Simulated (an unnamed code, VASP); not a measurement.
## One calculation of C, two programs

```
C
1.0
     3.57155    0.00000   -3.57155
     0.00000    3.57155   -3.57155
     3.57155    3.57155    0.00000
C
15
Direct
  0.25000 0.25000 0.25000
  0.25000 0.75000 0.75000
  0.25000 0.75000 0.25000
  0.75000 0.25000 0.75000
  0.75000 0.25000 0.25000
  0.75000 0.75000 0.75000
  0.75000 0.75000 0.25000
  0.12500 0.12500 0.12500
  0.12500 0.12500 0.62500
  0.12500 0.62500 0.12500
  0.06937 0.67188 0.62938
  0.62500 0.12500 0.12500
  0.62500 0.12500 0.62500
  0.62500 0.62500 0.12500
  0.62500 0.62500 0.62500
```

Change from the starting cell: C vacancy; atom 11 moved -0.125 of the way to it and +0.175 Å across, host rigid.

Alike in both runs: task single point; functional PBE; k mesh 6 × 6 × 6; occupations gaussian, width 0.05 eV; no spin polarisation.

```csv
,VASP,unnamed code
version,VASP 6.6.1,unnamed code
potentials or method,"VASP PAW PBE potentials, release 64 (C)","scalar-relativistic, plane waves, PAW"
plane-wave cutoff (eV),520,420
valence electrons in the cell,60,60
```

|  | VASP | unnamed code | unnamed code less VASP |
| --- | --- | --- | --- |
| gap on the k mesh at the Fermi level (eV) | none | none | - |
| pressure (GPa) | -0.2 | -1.1 | -0.91 |
| traceless stress, the component that is largest in VASP (GPa) | -7.05 | -7.00 | +0.053 |
| rms of the force components (eV/Å) | 1.927 | 1.920 | -0.0068 |

Atom by atom the forces differ by 0.013 eV/Å (rms over components). A gap of «none» marks a metal or a gap that the smearing closes.

Time and hardware:

|  | VASP | unnamed code |
| --- | --- | --- |
| wall time | not given | 5.5 s |
| run on | 1 core | 4 threads |
| processor | Intel Xeon 8259CL | Intel Xeon Platinum 8488C (Sapphire Rapids) |
| launch command | `mpirun -np 1 vasp_std > vasp.out` | `dft run input.yaml --threads 4 --pin off --max-ram 8192MiB --backend cpu --events-out ev --progress --plain --runs-dir out` |

Each time is that of a single run on a host shared with other jobs, which can slow it. A time includes anything else that the run computed. The unnamed code was a development build.
